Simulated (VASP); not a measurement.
Write the native input for VASP 6.6.1 that does the following.

| Quantity | Value |
| --- | --- |
| Task | single point |
| Functional | PBEsol |
| Potentials or basis | VASP PAW PBE potentials, release 64 (Sr_sv) |
| Cutoff | 520 eV |
| k mesh | 6 × 6 × 6 |
| Occupations | gaussian, width 0.1 eV |
| Spin | no spin polarisation |
| Dipole correction | no |
| Further INCAR settings | ALGO = Normal; EDIFF = 1e-07; NBANDS = 11 |

The structure of Sr lies in POSCAR:

```
Sr
1.0
    0.0000000000      3.0336031300      3.0336031300
    3.0336031300      0.0000000000      3.0336031300
    3.0336031300      3.0336031300      0.0000000000
Sr
1
Direct
    0.0000000000      0.0000000000      0.0000000000
```

One way to write it, as run:

INCAR

```
SYSTEM = Sr
PREC = Accurate
ENCUT = 520
EDIFF = 1E-7
ISMEAR = 0
SIGMA = 0.1
LREAL = .FALSE.
LASPH = .TRUE.
NELM = 100
ALGO = Normal
ISIF = 2
LWAVE = .FALSE.
LCHARG = .TRUE.
GGA = PS
LELF = .TRUE.
LVHAR = .TRUE.
NBANDS = 11
```

KPOINTS

```
regular mesh
0
G
  6 6 6
  0 0 0
```

Potentials or basis: VASP PAW PBE potentials, release 64 (Sr_sv).

The run is started by

```sh
$ cat potpaw_PBE.64/Sr_sv/POTCAR > POTCAR
$ mpirun -np 1 vasp_std > vasp.out
```

It gave:

```yaml
Pressure: -0.8 GPa
```

Caveat: the PAW data sets were made with another functional, which shifts forces and pressure a little.

Wall time 11 s on 1 thread of Intel Xeon 8259CL, with other jobs on the host, peak memory 0.17 GiB.
